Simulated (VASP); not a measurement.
# Ni in VASP: notebook, part 2 of 2

VASP 6.6.1. Earlier steps stand in the parts before.

## (3) Single point, r2SCAN, non-collinear spin, typed start, spin-orbit coupling

This run uses another cell than the first one, of 10.50 Å³/atom.

Contents of POSCAR:

```
Ni
1.0
    0.0000000000      1.7380692794      1.7380692794
    1.7380692794      0.0000000000      1.7380692794
    1.7380692794      1.7380692794      0.0000000000
Ni
1
Direct
    0.0000000000      0.0000000000      0.0000000000
```

Contents of INCAR.step1:

```
PREC     = Accurate       # precision mode
ENCUT    = 520            # plane-wave cutoff, eV
ISMEAR   = -1             # smearing method
SIGMA    = 0.05           # smearing width, eV
LREAL    = F              # projectors in reciprocal space
LASPH    = T              # aspherical terms in the spheres
NELM     = 150            # most SCF steps
LNONCOLLINEAR= T              # non-collinear magnetism
MAGMOM   = 0 0 0.807      # initial moments
LSORBIT  = T              # spin-orbit coupling
GGA_COMPAT= F            
LMAXMIX  = 4              # l up to which the mixer works
NBANDS   = 21             # bands
GGA      = PE             # functional
ALGO     = Normal         # electronic algorithm
EDIFF    = 1E-4           # SCF threshold, eV
LWAVE    = T              # write WAVECAR
LCHARG   = F              # write CHGCAR
```

Contents of INCAR.step2:

```
PREC     = Accurate       # precision mode
ENCUT    = 520            # plane-wave cutoff, eV
EDIFF    = 1E-6           # SCF threshold, eV
ISMEAR   = -1             # smearing method
SIGMA    = 0.05           # smearing width, eV
LREAL    = F              # projectors in reciprocal space
LASPH    = T              # aspherical terms in the spheres
NELM     = 150            # most SCF steps
ALGO     = Normal         # electronic algorithm
ISIF     = 2              # what is computed and relaxed
LWAVE    = F              # write WAVECAR
LCHARG   = F              # write CHGCAR
LNONCOLLINEAR= T              # non-collinear magnetism
MAGMOM   = 0 0 0.807      # initial moments
LORBIT   = 11             # projections on sites
LSORBIT  = T              # spin-orbit coupling
GGA_COMPAT= F            
LORBMOM  = T            
LMAXMIX  = 4              # l up to which the mixer works
METAGGA  = R2SCAN         # meta-GGA
LMIXTAU  = T            
NBANDS   = 21             # bands
ISTART   = 1
```

Contents of KPOINTS:

```
Automatic mesh
0
Gamma
  15 15 15
```

Potentials or basis: VASP PAW PBE potentials, release 64 (Ni).

Command:

```bash
$ cat potpaw_PBE.64/Ni/POTCAR > POTCAR
$ cp INCAR.step1 INCAR
$ mpirun -np 1 vasp_ncl > vasp.out
$ cp INCAR.step2 INCAR
$ mpirun -np 1 vasp_ncl > vasp.out
```

OUTCAR:

```text
PREC = Accurate
   ENCUT = 520
   EDIFF = 1E-6
   ISMEAR = -1
   LREAL = F
   LASPH = T
   NELM = 150
   ISIF = 2
   LNONCOLLINEAR = T
   LORBIT = 11
   LSORBIT = T
   METAGGA = R2SCAN
   ISTART = 1

 ion  position               nearest neighbor table
   1  0.000  0.000  0.000-

  LATTYP: Found a face centered cubic cell.
 ALAT       =     3.4761385588

  Lattice vectors:

 A1 = (   0.0000000000,   1.7380692794,   1.7380692794)
 A2 = (   1.7380692794,   0.0000000000,   1.7380692794)
 A3 = (   1.7380692794,   1.7380692794,   0.0000000000)

Analysis of symmetry for initial positions (statically):
=====================================================================
 Subroutine PRICEL returns:
 Original cell was already a primitive cell.

[... 821 lines left out ...]
            0.001   0.043   0.044

 Spin-Orbit-Coupling matrix elements

 Ion:    1  E_soc:     -0.0166981
 l=   1
     0.0000000    -0.0004010    -0.0003968
    -0.0004010     0.0000000    -0.0004010
    -0.0003968    -0.0004010     0.0000000
 l=   2
     0.0000000    -0.0004352     0.0000000    -0.0004352    -0.0019937
    -0.0004352     0.0000000    -0.0014314    -0.0004719    -0.0004757
     0.0000000    -0.0014314     0.0000000    -0.0014314     0.0000000
    -0.0004352    -0.0004719    -0.0014314     0.0000000    -0.0004757
    -0.0019937    -0.0004757     0.0000000    -0.0004757     0.0000000
 l=   3
     0.0000000     0.0000000     0.0000000     0.0000000     0.0000000     0.0000000     0.0000000
     0.0000000     0.0000000     0.0000000     0.0000000     0.0000000     0.0000000     0.0000000
     0.0000000     0.0000000     0.0000000     0.0000000     0.0000000     0.0000000     0.0000000
     0.0000000     0.0000000     0.0000000     0.0000000     0.0000000     0.0000000     0.0000000
     0.0000000     0.0000000     0.0000000     0.0000000     0.0000000     0.0000000     0.0000000
     0.0000000     0.0000000     0.0000000     0.0000000     0.0000000     0.0000000     0.0000000
     0.0000000     0.0000000     0.0000000     0.0000000     0.0000000     0.0000000     0.0000000

 total charge

# of ion       s       p       d       tot
------------------------------------------
    1        0.529   0.551   8.332   9.411

 magnetization (x)

# of ion       s       p       d       tot
------------------------------------------
    1        0.000   0.000   0.000   0.000

 magnetization (y)

# of ion       s       p       d       tot
------------------------------------------
    1        0.000   0.000   0.000   0.000

 magnetization (z)

# of ion       s       p       d       tot
------------------------------------------
    1       -0.011  -0.043   0.763   0.709
```

OSZICAR.step1:

```text
N       E                     dE             d eps       ncg     rms          rms(c)
DAV:   1     0.483009988255E+02    0.48301E+02   -0.44373E+03 21045   0.137E+03
DAV:   2    -0.359415385031E+01   -0.51895E+02   -0.47648E+02 19667   0.236E+02
DAV:   3    -0.646796583063E+01   -0.28738E+01   -0.27706E+01 21264   0.636E+01
DAV:   4    -0.650634634372E+01   -0.38381E-01   -0.38346E-01 22489   0.682E+00
DAV:   5    -0.650753060562E+01   -0.11843E-02   -0.11841E-02 22587   0.119E+00    0.102E+01
DAV:   6    -0.577839877149E+01    0.72913E+00   -0.33549E+00 22483   0.565E+01    0.573E+00
DAV:   7    -0.549779710588E+01    0.28060E+00   -0.71804E-01 22429   0.224E+01    0.207E+00
DAV:   8    -0.548146053494E+01    0.16337E-01   -0.79446E-03 27644   0.176E+00    0.104E+00
DAV:   9    -0.547908031812E+01    0.23802E-02   -0.33706E-03 21193   0.746E-01    0.271E-01
DAV:  10    -0.547855874633E+01    0.52157E-03   -0.30584E-03 20517   0.633E-01    0.921E-02
DAV:  11    -0.547861555578E+01   -0.56809E-04   -0.29952E-03 20377   0.616E-01    0.564E-02
DAV:  12    -0.547853973382E+01    0.75822E-04   -0.27938E-03 20317   0.575E-01    0.323E-02
DAV:  13    -0.547863190547E+01   -0.92172E-04   -0.29033E-03 20327   0.594E-01    0.338E-02
DAV:  14    -0.547850738539E+01    0.12452E-03   -0.12248E-03 20687   0.403E-01    0.182E-02
DAV:  15    -0.547854987191E+01   -0.42487E-04   -0.13281E-03 20958   0.406E-01    0.236E-02
DAV:  16    -0.547852436097E+01    0.25511E-04   -0.74861E-04 21372   0.302E-01
   1 F= -.54785244E+01 E0= -.54717455E+01  d E =-.135577E-01  mag=    -0.0000    -0.0000     0.6346
```

Run time: 50 min. Hardware: 1 thread of Intel Xeon 8259CL, shared host; peak memory 0.28 GiB.

What came out:

```yaml
Free_energy: -11.9583 eV
Pressure: 0.3 GPa
Net_moment: 0.69 μB per cell
Valence_electrons_inside_the_program's_atomic_spheres: Ni 9.41
```

Moments on the atoms (μB; x, y, z):
```
Ni  0.00 0.00 0.71
```

Caveat: the PAW data sets were made with another functional, which shifts forces and pressure a little.

## (4) Single point, r2SCAN

This run uses another cell than the first one, of 10.41 Å³/atom.

Contents of POSCAR:

```
Ni
1.0
    0.0000000000      1.7330608651      1.7330608651
    1.7330608651      0.0000000000      1.7330608651
    1.7330608651      1.7330608651      0.0000000000
Ni
1
Direct
    0.0000000000      0.0000000000      0.0000000000
```

Contents of INCAR.step1:

```
SYSTEM = Ni
  PREC = Accurate
  ENCUT = 660
  ISMEAR = -1
  SIGMA = 0.1
  LREAL = .False.
  LASPH = .True.
  NELM = 120
  NBANDS = 11
  GGA = PE
  ALGO = Normal
  EDIFF = 1E-5
  LWAVE = .True.
  LCHARG = .False.
  GGA_COMPAT = .False.
```

Contents of INCAR.step2:

```
SYSTEM = Ni
  PREC = Accurate
  ENCUT = 660
  EDIFF = 1E-6
  ISMEAR = -1
  SIGMA = 0.1
  LREAL = .False.
  LASPH = .True.
  NELM = 120
  ALGO = Normal
  ISIF = 2
  LWAVE = .False.
  LCHARG = .True.
  METAGGA = R2SCAN
  LMIXTAU = .True.
  LELF = .True.
  LVHAR = .True.
  NBANDS = 11
  ISTART = 1
  GGA_COMPAT = .False.
```

Contents of KPOINTS:

```
regular mesh
0
Gamma
  15 15 15
  0 0 0
```

Command:

```bash
$ cat potpaw_PBE.64/Ni/POTCAR > POTCAR
$ cp INCAR.step1 INCAR
$ mpirun -np 1 vasp_std > vasp.out
$ cp INCAR.step2 INCAR
$ mpirun -np 1 vasp_std > vasp.out
```

Wall time 55 s (1 thread of Intel Xeon 8481C, shared host); peak memory 0.16 GiB.

The run converged. Its results:

```
Free energy            : -11.8758 eV
Pressure               : 0.5 GPa
Band gap on the k mesh : zero (bands 5 and 6 overlap by 1.11 eV)
```

Levels at points of the mesh, in eV from the Fermi level:
| k point | band 1 | band 2 | band 3 | band 4 | band 5 | band 6 | band 7 | band 8 | band 9 | band 10 |
| --- | --- | --- | --- | --- | --- | --- | --- | --- | --- | --- |
| (0.00, 0.00, 0.00) | -9.50 | -2.02 | -2.02 | -2.02 | -0.90 | -0.90 | 25.13 | 29.80 | 29.80 | 29.80 |

Caveat: the PAW data sets were made with another functional, which shifts forces and pressure a little; the run has no spin polarisation. Spin polarisation is off, so any magnetic state and its effect on volume and gap are missing.

## (5) Single point, r2SCAN

This run uses another cell than the first one, of 10.41 Å³/atom.

POSCAR is that of step 4.

Contents of INCAR.step1:

```
SYSTEM = Ni
PREC = Accurate
ENCUT = 660
ISMEAR = 1
SIGMA = 0.3
LREAL = .FALSE.
LASPH = .TRUE.
NELM = 120
NBANDS = 11
GGA = PE
ALGO = Normal
EDIFF = 1E-5
LWAVE = .TRUE.
LCHARG = .FALSE.
GGA_COMPAT = .FALSE.
```

Contents of INCAR.step2:

```
SYSTEM = Ni
PREC = Accurate
ENCUT = 660
EDIFF = 1E-6
ISMEAR = 1
SIGMA = 0.3
LREAL = .FALSE.
LASPH = .TRUE.
NELM = 120
ALGO = Normal
ISIF = 2
LWAVE = .FALSE.
LCHARG = .TRUE.
METAGGA = R2SCAN
LMIXTAU = .TRUE.
LELF = .TRUE.
LVHAR = .TRUE.
NBANDS = 11
ISTART = 1
GGA_COMPAT = .FALSE.
```

Contents of KPOINTS:

```
Automatic mesh
0
G
  15 15 15
  0 0 0
```

Potentials or basis: VASP PAW PBE potentials, release 64 (Ni).

Command:

```bash
$ cat potpaw_PBE.64/Ni/POTCAR > POTCAR
$ cp INCAR.step1 INCAR
$ mpirun -np 1 vasp_std > vasp.out
$ cp INCAR.step2 INCAR
$ mpirun -np 1 vasp_std > vasp.out
```

OUTCAR:

```text
SYSTEM = Ni
   PREC = Accurate
   ENCUT = 660
   EDIFF = 1E-6
   ISMEAR = 1
   LREAL = .FALSE.
   LASPH = .TRUE.
   NELM = 120
   ISIF = 2
   METAGGA = R2SCAN
   ISTART = 1

 ion  position               nearest neighbor table
   1  0.000  0.000  0.000-

  LATTYP: Found a face centered cubic cell.
 ALAT       =     3.4661217302

  Lattice vectors:

 A1 = (   0.0000000000,   1.7330608651,   1.7330608651)
 A2 = (   1.7330608651,   0.0000000000,   1.7330608651)
 A3 = (   1.7330608651,   1.7330608651,   0.0000000000)

Analysis of symmetry for initial positions (statically):
=====================================================================
 Subroutine PRICEL returns:
 Original cell was already a primitive cell.

 Routine SETGRP: Setting up the symmetry group for a
 face centered cubic supercell.

 Subroutine GETGRP returns: Found 48 space group operations
 (whereof 48 operations were pure point group operations)
 out of a pool of 48 trial point group operations.

The static configuration has the point symmetry O_h .

Analysis of symmetry for dynamics (positions and initial velocities):
=====================================================================
 Subroutine PRICEL returns:
[... 169 lines left out ...]
      5       8.7255      2.00024
      6       8.7255      2.00024
      7      34.7560      0.00000
      8      39.4315      0.00000
      9      39.4315      0.00000
     10      39.4315      0.00000
     11      42.3342      0.00000
[... 309 lines left out ...]
 k-point    24 :       0.2000    0.1333    0.0000
  band No.  band energies     occupation
      1       1.7395      2.00000
      2       7.0669      2.00000
      3       7.9756      2.00000
      4       8.0289      2.00000
      5       8.3646      2.00000
      6       8.9242      2.00563
      7      30.8645      0.00000
      8      33.7921      0.00000
      9      33.8973      0.00000
     10      36.4319      0.00000
     11      41.8539      0.00000

 [... further k-points ...]

------------------------ aborting loop because EDIFF is reached ----------------------------------------

  FORCE on cell =-STRESS in cart. coord.  units (eV):
  Direction    XX          YY          ZZ          XY          YZ          ZX
  --------------------------------------------------------------------------------------
  -------------------------------------------------------------------------------------
  Total        0.0010601      0.0010601      0.0010601      0.0000000      0.0000000     -0.0000000
  in kB        0.1631463      0.1631463      0.1631463      0.0000000      0.0000000     -0.0000000
  external PRESSURE =       0.1631463 kB  Pullay stress =       0.0000000 kB

 VOLUME and BASIS-vectors are now :
 -----------------------------------------------------------------------------
  energy-cutoff  :      660.00
  volume of cell :       10.41
      direct lattice vectors                 reciprocal lattice vectors
     0.000000000  1.733060865  1.733060865    -0.288506890  0.288506890  0.288506890
     1.733060865  0.000000000  1.733060865     0.288506890 -0.288506890  0.288506890
     1.733060865  1.733060865  0.000000000     0.288506890  0.288506890 -0.288506890

 POSITION                                       TOTAL-FORCE (eV/Angst)
 -----------------------------------------------------------------------------------
      0.00000      0.00000      0.00000         0.000000      0.000000      0.000000
 -----------------------------------------------------------------------------------
    total drift:                               -0.000000      0.000000     -0.000000

  FREE ENERGIE OF THE ION-ELECTRON SYSTEM (eV)
  ---------------------------------------------------
  free  energy   TOTEN  =       -11.8375237199 eV

  energy  without entropy=      -11.8204812033  energy(sigma->0) =      -11.83184288
```

Wall time 52 s (1 thread of Intel Xeon (Emerald Rapids), shared host); peak memory 0.16 GiB.

What came out:

* Free energy: -11.8375 eV
* Pressure: 0.0 GPa
* Band gap on the k mesh: zero (bands 5 and 6 overlap by 1.11 eV)

Caveat: the PAW data sets were made with another functional, which shifts forces and pressure a little; the run has no spin polarisation. Spin polarisation is off, so any magnetic state and its effect on volume and gap are missing.

## (6) Single point, r2SCAN0, collinear spin, ferromagnetic start

Contents of POSCAR:

```
Ni
1.0
    2.4578059482      0.0000000000      0.0000000000
    0.0000000000      2.4578059482      0.0000000000
    0.0000000000      0.0000000000      3.4806700991
Ni
2
Direct
    0.0000000000      0.0000000000      0.0000000000
    0.5000000000      0.5000000000      0.5000000000
```

Contents of INCAR.step1:

```
  PREC = Accurate
  ENCUT = 520
  EDIFF = 1E-5
  ISMEAR = -1
  SIGMA = 0.1
  LREAL = False
  LASPH = True
  NELM = 150
  ALGO = Normal
  ISIF = 2
  LWAVE = True
  ISPIN = 2
  MAGMOM = -0.805 -0.805
  LORBIT = 11
  LMAXMIX = 4
  GGA = PE
  NBANDS = 21
  KPAR = 4
```

Contents of INCAR.step2:

```
  PREC = Accurate
  ENCUT = 520
  EDIFF = 1E-6
  ISMEAR = -1
  SIGMA = 0.1
  LREAL = False
  LASPH = True
  NELM = 150
  ALGO = Normal
  ISIF = 2
  LWAVE = False
  LCHARG = True
  ISPIN = 2
  MAGMOM = -0.805 -0.805
  LORBIT = 11
  LMAXMIX = 4
  METAGGA = R2SCAN
  LHFCALC = True
  AEXX = 0.25
  LMIXTAU = True
  PRECFOCK = Normal
  LVHAR = True
  ISTART = 1
  NBANDS = 21
  KPAR = 4
```

Contents of KPOINTS:

```
Automatic mesh
0
Gamma
  7 7 5
```

Potentials or basis: VASP PAW PBE potentials, release 64 (Ni).

Command:

```bash
$ cat potpaw_PBE.64/Ni/POTCAR > POTCAR
$ cp INCAR.step1 INCAR
$ mpirun -np 4 vasp_std > vasp.out
$ cp INCAR.step2 INCAR
$ mpirun -np 4 vasp_std > vasp.out
```

It took 81 min on 4 MPI ranks of Intel Xeon Platinum 8488C (Sapphire Rapids), shared host; peak memory 0.16 GiB.

It converged, with:

* Free energy: -24.0939 eV
* Pressure: 2.9 GPa
* Net moment: -1.93 μB per cell
* Site moments: Ni -0.99 μB
* Valence electrons inside the program's atomic spheres: Ni 9.42

Stress tensor (GPa, compression positive):
```
3.90 0.00 0.00
0.00 3.90 0.00
0.00 0.00 0.93
```

Levels at points of the mesh, in eV from the Fermi level:
Spin up:
```tsv
k point	band 5	band 6	band 7	band 8	band 9	band 10	band 11	band 12	band 13	band 14
(0.00, 0.00, 0.00)	-3.44	-2.62	-2.62	-2.62	-2.54	1.57	1.57	1.94	10.71	16.74
```
Spin down:
| k point | band 7 | band 8 | band 9 | band 10 | band 11 | band 12 | band 13 | band 14 | band 15 | band 16 |
| --- | --- | --- | --- | --- | --- | --- | --- | --- | --- | --- |
| (0.00, 0.00, 0.00) | -4.61 | -4.60 | -4.01 | -4.01 | -3.81 | 3.06 | 10.29 | 16.84 | 16.84 | 21.64 |

Caveat: the k points lie up to 0.37 Å⁻¹ apart; the PAW data sets were made with another functional, which shifts forces and pressure a little.

## (7) The runs side by side

```tsv
level	spin	cell	k mesh	cutoff (eV)	smearing	grid for exact exchange (PRECFOCK)	share of exact exchange	gap on the mesh (eV)	pressure (GPa)	moment (μB)
r2SCAN	collinear, ferromagnetic start	a = 2.490 Å, angles 60.0°, 1 atom, atomic positions A	25 × 25 × 25	520	fermi-dirac 0.05 eV	-	-	none	-7.1	0.74
r2SCAN	non-collinear, typed start, SOC	a = 2.458 Å, angles 60.0°, 1 atom, atomic positions A	15 × 15 × 15	520	fermi-dirac 0.05 eV	-	-	-	0.3	0.69
r2SCAN	off	a = 2.451 Å, angles 60.0°, 1 atom, atomic positions A	15 × 15 × 15	660	fermi-dirac 0.1 eV	-	-	none	0.5	-
r2SCAN	off	a = 2.451 Å, angles 60.0°, 1 atom, atomic positions A	15 × 15 × 15	660	methfessel-paxton 0.3 eV	-	-	none	0.0	-
r2SCAN0	collinear, ferromagnetic start	a = 2.458, b = 2.458, c = 3.481 Å, 2 atoms, atomic positions B	7 × 7 × 5	520	fermi-dirac 0.1 eV	Normal	0.25	none	2.9	1.93
```

Alike in all rows: task single point; potentials or basis VASP PAW PBE potentials, release 64 (Ni).

Caveats: some runs use coarse meshes; the PAW data sets were made with another functional, which shifts forces and pressure a little; the cell stands under tension (at least some runs).

Total energies depend on the potentials used, so only differences within one code and one set of settings carry meaning.
